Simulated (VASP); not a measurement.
# Ag (I4/mmm) in VASP: a series of runs

Runs on Ag. Level: r2SCAN. Tasks: single point.

Program: VASP 6.6.1. These are calculated values, not measurements. Logs are shortened: lines on timing, memory, paths and dates and some standing lists are left out, and cuts for length are marked.

## 1. The cell of the first run

Symmetry: I4/mmm, No. 139, tetragonal system. The conventional cell has a = 2.976 Å, b = 2.976 Å, c = 3.964 Å, α = 90.00°, β = 90.00°, γ = 90.00°. Within 3.8 Å of Ag (site symmetry 4/mmm) lie 12 Ag at 2.89 to 2.98 Å.

## 2. Single point, r2SCAN (strain +0.030 along x and y, -0.030 along z)

Contents of POSCAR:

```
Ag
1.0
    0.0000000000      2.1043930000      1.9818070000
    2.1043930000      0.0000000000      1.9818070000
    2.1043930000      2.1043930000      0.0000000000
Ag
1
Direct
    0.0000000000      0.0000000000      0.0000000000
```

Contents of INCAR.step1:

```
PREC = Accurate
ENCUT = 520
ISMEAR = 0
SIGMA = 0.15
LREAL = False
LASPH = True
NELM = 60
NBANDS = 12
GGA = PE
ALGO = Normal
EDIFF = 1E-4
LWAVE = True
LCHARG = False
```

Contents of INCAR.step2:

```
PREC = Accurate
ENCUT = 520
EDIFF = 1E-7
ISMEAR = 0
SIGMA = 0.15
LREAL = False
LASPH = True
NELM = 60
ALGO = Normal
ISIF = 2
LWAVE = False
LCHARG = False
METAGGA = R2SCAN
LMIXTAU = True
NBANDS = 12
ISTART = 1
```

Contents of KPOINTS:

```
Automatic mesh
0
Gamma
  20 20 20
```

Potentials or basis: VASP PAW PBE potentials, release 64 (Ag).

The run is started by

```bash
> cat potpaw_PBE.64/Ag/POTCAR > POTCAR
> cp INCAR.step1 INCAR
> mpirun -np 1 vasp_std > vasp.out
> cp INCAR.step2 INCAR
> mpirun -np 1 vasp_std > vasp.out
```

OUTCAR:

```text
PREC = Accurate
   ENCUT = 520
   EDIFF = 1E-7
   ISMEAR = 0
   LREAL = False
   LASPH = True
   NELM = 60
   ISIF = 2
   METAGGA = R2SCAN
   ISTART = 1

 ion  position               nearest neighbor table
   1  0.000  0.000  0.000-

  LATTYP: Found a body centered tetragonal cell.
 ALAT       =     2.9760611212
 C/A-ratio  =     1.3318321898

  Lattice vectors:

 A1 = (   0.0000000000,  -2.1043930000,  -1.9818070000)
 A2 = (   0.0000000000,   2.1043930000,  -1.9818070000)
 A3 = (   2.1043930000,   0.0000000000,   1.9818070000)

Analysis of symmetry for initial positions (statically):
=====================================================================
 Subroutine PRICEL returns:
 Original cell was already a primitive cell.

 Routine SETGRP: Setting up the symmetry group for a
 body centered tetragonal supercell.

 Subroutine GETGRP returns: Found 16 space group operations
 (whereof 16 operations were pure point group operations)
 out of a pool of 16 trial point group operations.

The static configuration has the point symmetry D_4h.

Analysis of symmetry for dynamics (positions and initial velocities):
=====================================================================
 Subroutine PRICEL returns:
 Original cell was already a primitive cell.

 Routine SETGRP: Setting up the symmetry group for a
 body centered tetragonal supercell.

 Subroutine GETGRP returns: Found 16 space group operations
 (whereof 16 operations were pure point group operations)
 out of a pool of 16 trial point group operations.

The dynamic configuration has the point symmetry D_4h.

 Subroutine INISYM returns: Found 16 space group operations
 (whereof 16 operations are pure point group operations),
 and found     1 'primitive' translations

----------------------------------------------------------------------------------------

                                     Primitive cell

  volume of cell :      17.5527

  direct lattice vectors                    reciprocal lattice vectors
     0.000000000  2.104393000  1.981807000    -0.237598205  0.237598205  0.252295001
     2.104393000  0.000000000  1.981807000     0.237598205 -0.237598205  0.252295001
     2.104393000  2.104393000  0.000000000     0.237598205  0.237598205 -0.252295001

  length of vectors
     2.890679658  2.890679658  2.976061121     0.420188746  0.420188746  0.420188746

  position of ions in fractional coordinates (direct lattice)
     0.000000000  0.000000000  0.000000000

  ion indices of the primitive-cell ions
   primitive index   ion index
                 1           1

----------------------------------------------------------------------------------------

 KPOINTS: Automatic mesh

Automatic generation of k-mesh.
 Grid dimensions read from file:
 generate k-points for:   20   20   20

 Generating k-lattice:

  Cartesian coordinates                     Fractional coordinates (reciprocal lattice)
    -0.011879910  0.011879910  0.012614750     0.050000000 -0.000000000  0.000000000
     0.011879910 -0.011879910  0.012614750    -0.000000000  0.050000000  0.000000000
     0.011879910  0.011879910 -0.012614750     0.000000000  0.000000000  0.050000000

  Length of vectors
     0.021009437  0.021009437  0.021009437

  Shift w.r.t. Gamma in fractional coordinates (k-lattice)
     0.000000000  0.000000000  0.000000000

 Subroutine IBZKPT returns following result:
 ===========================================

 Found    641 irreducible k-points:

 Following reciprocal coordinates:
            Coordinates               Weight
  0.000000  0.000000  0.000000      1.000000
  0.050000  0.000000  0.000000      8.000000
  0.100000  0.000000  0.000000      8.000000
  0.150000  0.000000  0.000000      8.000000
  0.200000  0.000000  0.000000      8.000000
  0.250000  0.000000  0.000000      8.000000
[... 16 lines left out ...]
 -0.400000  0.050000  0.000000      8.000000
 -0.350000  0.050000  0.000000      8.000000
 [... further k-points ...]
   k-points           NKPTS =    641   k-points in BZ     NKDIM =    641   number of bands    NBANDS=     12
   number of dos      NEDOS =    301   number of ions     NIONS =      1
   total plane-waves  NPLWV =  13824
   dimension x,y,z NGX =    24 NGY =   24 NGZ =   24
   dimension x,y,z NGXF=    48 NGYF=   48 NGZF=   48
   ions per type =               1
   NGX,Y,Z   is equivalent  to a cutoff of  13.80, 13.80, 13.41 a.u.
   NGXF,Y,Z  is equivalent  to a cutoff of  27.61, 27.61, 26.81 a.u.
 SYSTEM =  unknown system
   PREC   = accura    normal or accurate (medium, high low for compatibility)
   ISTART =      1    job   : 0-new  1-cont  2-samecut
   ICHARG =      0    charge: 1-file 2-atom 10-const
   ISPIN  =      1    spin polarized calculation?
   LNONCOLLINEAR =      F non collinear calculations
   LSORBIT =      F    spin-orbit coupling
   LASPH  =      T    aspherical Exc in radial PAW
   ENCUT  =  520.0 eV  38.22 Ry    6.18 a.u.   5.37  5.37  5.53*2*pi/ulx,y,z
   NELM   =     60;   NELMIN=  2; NELMDL=  0     # of ELM steps
   EDIFF  = 0.1E-06   stopping-criterion for ELM
   LREAL  =      F    real-space projection
   EDIFFG = 0.1E-05   stopping-criterion for IOM
   NSW    =      0    number of steps for IOM
   IBRION =     -1    ionic relax: 0-MD 1-quasi-New 2-CG
   NFREE  =      0    steps in history (QN), initial steepest desc. (CG)
   ISIF   =      2    stress and relaxation
   ISYM   =      2    0-nonsym 1-usesym 2-fastsym
   POTIM  = 0.5000    time-step for ionic-motion
   TEBEG  =    0.0;   TEEND  =   0.0 temperature during run
   PSTRESS=    0.0 pullay stress
   NELECT =      11.0000    total number of electrons
   NUPDOWN=      -1.0000    fix difference up-down
   EMIN   =  10.00;   EMAX   =-10.00  energy-range for DOS
   EFERMI =   0.00;   METHOD = LEGACY
   ISMEAR =     0;   SIGMA  =   0.15  broadening in eV -4-tet -1-fermi 0-gaus
   EFERMI_NEDOS =   21; number of points for ismear=-14 and -15
   IALGO  =     38    algorithm
   IMIX   =      4    mixing-type and parameters
     AMIX     =   0.40;   BMIX     =  1.00
     AMIX_MAG =   1.60;   BMIX_MAG =  1.00
  volume/ion in A,a.u.               =      17.55       118.45
  Fermi-wavevector in a.u.,A,eV,Ry     =   1.400955  2.647420 26.703796  1.962674
  Thomas-Fermi vector in A             =   2.523864
   LORBIT       =      0    0 simple, 1 ext, 2 COOP (PROOUT), +10 PAW based schemes
   METAGGA = R2SCAN    functional components
   LHFCALC =     F    Hartree Fock is set to
   AEXX    =    0.0000 exact exchange contribution
   IVDW    =     0    specifies the selected vdW correction
   LEPSILON=     F    determine dielectric tensor
   LRPA    =     F    only Hartree local field effects (RPA)
 non-spin polarized calculation
 Gauss-broadening in eV      SIGMA  =   0.15
  energy-cutoff  :      520.00
  volume of cell :       17.55
 maximum number of plane-waves:       499
 NGX is ok and might be reduce to    24

 number of electron      10.9999997 magnetization

 Free energy of the ion-electron system (eV)
  ---------------------------------------------------
  ext. energy  EPLUGINS =         0.00000000
  ---------------------------------------------------
  free energy    TOTEN  =       -21.35607453 eV

  energy without entropy =      -21.35375810  energy(sigma->0) =      -21.35491631

 E-fermi :   8.0577     XC(G=0): -12.7678

 val. band max:        8.0394849753   @ k =   0.4500   0.3500   0.0500
 cond. band min:       8.1001942845   @ k =   0.4500   0.2500   0.0000
 fundamental gap:      0.0607093092
 Fermi energy:         8.0577077915

 k-point     1 :       0.0000    0.0000    0.0000
  band No.  band energies     occupation
      1       0.2972      2.00000
      2       2.8950      2.00000
      3       2.8950      2.00000
      4       3.2402      2.00000
      5       3.8018      2.00000
      6       4.1604      2.00000
      7      24.6725      0.00000
      8      27.9200      0.00000
      9      27.9201      0.00000
     10      28.6832      0.00000
     11      33.0440      0.00000
     12      33.5001      0.00000

 k-point     2 :       0.0500    0.0000    0.0000
  band No.  band energies     occupation
      1       0.3765      2.00000
      2       2.8935      2.00000
      3       2.9166      2.00000
      4       3.2449      2.00000
      5       3.7977      2.00000
      6       4.1488      2.00000
      7      24.6767      0.00000
      8      27.3657      0.00000
      9      27.9452      0.00000
     10      28.5181      0.00000
     11      33.0159      0.00000
     12      33.6528      0.00000

 k-point     3 :       0.1000    0.0000    0.0000
  band No.  band energies     occupation
      1       0.6070      2.00000
      2       2.8853      2.00000
      3       2.9725      2.00000
      4       3.2675      2.00000
      5       3.7943      2.00000
      6       4.1198      2.00000
      7      24.4695      0.00000
      8      26.1235      0.00000
      9      28.0056      0.00000
     10      28.4896      0.00000
     11      32.2214      0.00000
     12      33.4371      0.00000

 k-point     4 :       0.1500    0.0000    0.0000
  band No.  band energies     occupation
      1       0.9582      2.00000
      2       2.8859      2.00000
      3       3.0341      2.00000
      4       3.3128      2.00000
      5       3.8189      2.00000
      6       4.0918      2.00000
      7      23.2418      0.00000
      8      25.5672      0.00000
      9      28.0534      0.00000
     10      28.5156      0.00000
     11      31.4741      0.00000
     12      32.5913      0.00000

 k-point     5 :       0.2000    0.0000    0.0000
  band No.  band energies     occupation
      1       1.3447      2.00000
      2       2.9843      2.00000
      3       3.0616      2.00000
      4       3.3553      2.00000
      5       3.9082      2.00000
      6       4.0966      2.00000
      7      21.3716      0.00000
      8      25.4074      0.00000
      9      28.0010      0.00000
     10      28.5079      0.00000
     11      31.1126      0.00000
     12      31.7204      0.00000
[... 228 lines left out ...]
      1       1.5363      2.00000
      2       2.8446      2.00000
      3       3.1258      2.00000
      4       4.5325      2.00000
      5       4.8557      2.00000
      6       7.9502      1.68944
      7      11.6755      0.00000
      8      23.6712      0.00000
      9      25.2856      0.00000
     10      26.7733      0.00000
     11      30.9332      0.00000
     12      31.7967      0.00000

 k-point    22 :      -0.4500    0.0500    0.0000
  band No.  band energies     occupation
      1       1.5446      2.00000
      2       2.8469      2.00000
      3       3.1302      2.00000
      4       4.5584      2.00000
      5       4.8002      2.00000
      6       7.6828      1.99959
      7      11.9999      0.00000
      8      23.7337      0.00000
      9      25.5876      0.00000
     10      26.4597      0.00000
     11      30.8145      0.00000
     12      31.7760      0.00000

 k-point    23 :      -0.4000    0.0500    0.0000
  band No.  band energies     occupation
      1       1.5861      2.00000
      2       2.8758      2.00000
      3       3.1617      2.00000
      4       4.5011      2.00000
      5       4.6633      2.00000
      6       6.6813      2.00000
      7      13.3361      0.00000
      8      23.9382      0.00000
      9      26.1418      0.00000
     10      26.3268      0.00000
     11      30.6748      0.00000
     12      31.6670      0.00000

 k-point    24 :      -0.3500    0.0500    0.0000
  band No.  band energies     occupation
      1       1.6490      2.00000
      2       2.9279      2.00000
      3       3.2146      2.00000
      4       4.3419      2.00000
      5       4.4651      2.00000
      6       5.6155      2.00000
      7      15.0448      0.00000
      8      24.2618      0.00000
      9      26.3610      0.00000
     10      26.9295      0.00000
     11      30.5065      0.00000
     12      31.3983      0.00000

 [... further k-points ...]

------------------------ aborting loop because EDIFF is reached ----------------------------------------

  FORCE on cell =-STRESS in cart. coord.  units (eV):
  Direction    XX          YY          ZZ          XY          YZ          ZX
  --------------------------------------------------------------------------------------
  -------------------------------------------------------------------------------------
  Total       -0.2121615     -0.2121615     -0.0177809      0.0000000     -0.0000000      0.0000000
  in kB      -19.3656513    -19.3656513     -1.6230048      0.0000000     -0.0000000      0.0000000
  external PRESSURE =     -13.4514358 kB  Pullay stress =       0.0000000 kB

 VOLUME and BASIS-vectors are now :
 -----------------------------------------------------------------------------
  energy-cutoff  :      520.00
  volume of cell :       17.55
      direct lattice vectors                 reciprocal lattice vectors
     0.000000000  2.104393000  1.981807000    -0.237598205  0.237598205  0.252295001
     2.104393000  0.000000000  1.981807000     0.237598205 -0.237598205  0.252295001
     2.104393000  2.104393000  0.000000000     0.237598205  0.237598205 -0.252295001

 POSITION                                       TOTAL-FORCE (eV/Angst)
 -----------------------------------------------------------------------------------
      0.00000      0.00000      0.00000         0.000000      0.000000      0.000000
 -----------------------------------------------------------------------------------
    total drift:                               -0.000000     -0.000000      0.000000

  FREE ENERGIE OF THE ION-ELECTRON SYSTEM (eV)
  ---------------------------------------------------
  free  energy   TOTEN  =       -21.3560745290 eV

  energy  without entropy=      -21.3537580963  energy(sigma->0) =      -21.35491631
```

Wall time 2.3 min (1 thread of Intel Xeon 6975P-C (Granite Rapids), shared host); peak memory 0.25 GiB.

What came out:

| Item | Value |
| --- | --- |
| Free energy | -21.3561 eV |
| Pressure | -1.3 GPa |
| Band gap on the k mesh | zero (an odd number of electrons rules out a gap without spin polarisation) |

Caveat: the cell differs from its parent crystal (strain +0.030 along x and y, -0.030 along z); the PAW data sets were made with another functional, which shifts forces and pressure a little.

## 3. Single point, r2SCAN (strain +0.030 along x and y, -0.015 along z)

Contents of POSCAR:

```
Ag
1.0
    0.0000000000      2.1043930000      2.0124535000
    2.1043930000      0.0000000000      2.0124535000
    2.1043930000      2.1043930000      0.0000000000
Ag
1
Direct
    0.0000000000      0.0000000000      0.0000000000
```

Contents of INCAR.step1:

```
SYSTEM = Ag
ALGO = Normal
EDIFF = 1E-4
ENCUT = 520
GGA = PE
ISMEAR = 0
LASPH = .TRUE.
LCHARG = .FALSE.
LREAL = .FALSE.
LWAVE = .TRUE.
NBANDS = 12
NELM = 100
PREC = Accurate
SIGMA = 0.15
```

Contents of INCAR.step2:

```
SYSTEM = Ag
ALGO = Normal
EDIFF = 1E-7
ENCUT = 520
ISIF = 2
ISMEAR = 0
ISTART = 1
LASPH = .TRUE.
LCHARG = .TRUE.
LELF = .TRUE.
LMIXTAU = .TRUE.
LREAL = .FALSE.
LVHAR = .TRUE.
LWAVE = .FALSE.
METAGGA = R2SCAN
NBANDS = 12
NELM = 100
PREC = Accurate
SIGMA = 0.15
```

Contents of KPOINTS:

```
k-points
0
G
  20 20 20
  0 0 0
```

Potentials or basis: VASP PAW PBE potentials, release 64 (Ag).

The run is started by

```bash
> cat potpaw_PBE.64/Ag/POTCAR > POTCAR
> cp INCAR.step1 INCAR
> mpirun -np 1 vasp_std > vasp.out
> cp INCAR.step2 INCAR
> mpirun -np 1 vasp_std > vasp.out
```

It took 2.4 min on 1 thread of Intel Xeon 6975P-C (Granite Rapids), shared host; peak memory 0.25 GiB.

The run converged. Its results:

```
Free energy            : -21.3544 eV
Pressure               : -2.8 GPa
Band gap on the k mesh : zero (an odd number of electrons rules out a gap without spin polarisation)
```

Stress tensor (GPa, compression positive):
```
-3.25  0.00  0.00
 0.00 -3.25  0.00
 0.00  0.00 -1.90
```

Levels at points of the mesh, in eV from the Fermi level:
| k point | band 4 | band 5 | band 6 | band 7 | band 8 | band 9 |
| --- | --- | --- | --- | --- | --- | --- |
| (0.00, 0.00, 0.00) | -4.82 | -4.17 | -3.91 | 16.55 | 19.80 | 19.80 |
| (0.50, 0.00, 0.00) | -3.34 | -3.22 | -0.22 | 3.45 | 15.63 | 17.58 |
| (0.50, 0.50, 0.00) | -3.06 | -3.06 | 2.28 | 7.36 | 10.35 | 10.35 |
| (0.50, 0.00, 0.50) | -3.18 | -3.00 | 1.50 | 6.24 | 11.15 | 11.19 |

Caveat: the cell differs from its parent crystal (strain +0.030 along x and y, -0.015 along z); the PAW data sets were made with another functional, which shifts forces and pressure a little.

The gap in the log of VASP goes by the Fermi energy; the results here count the filled bands.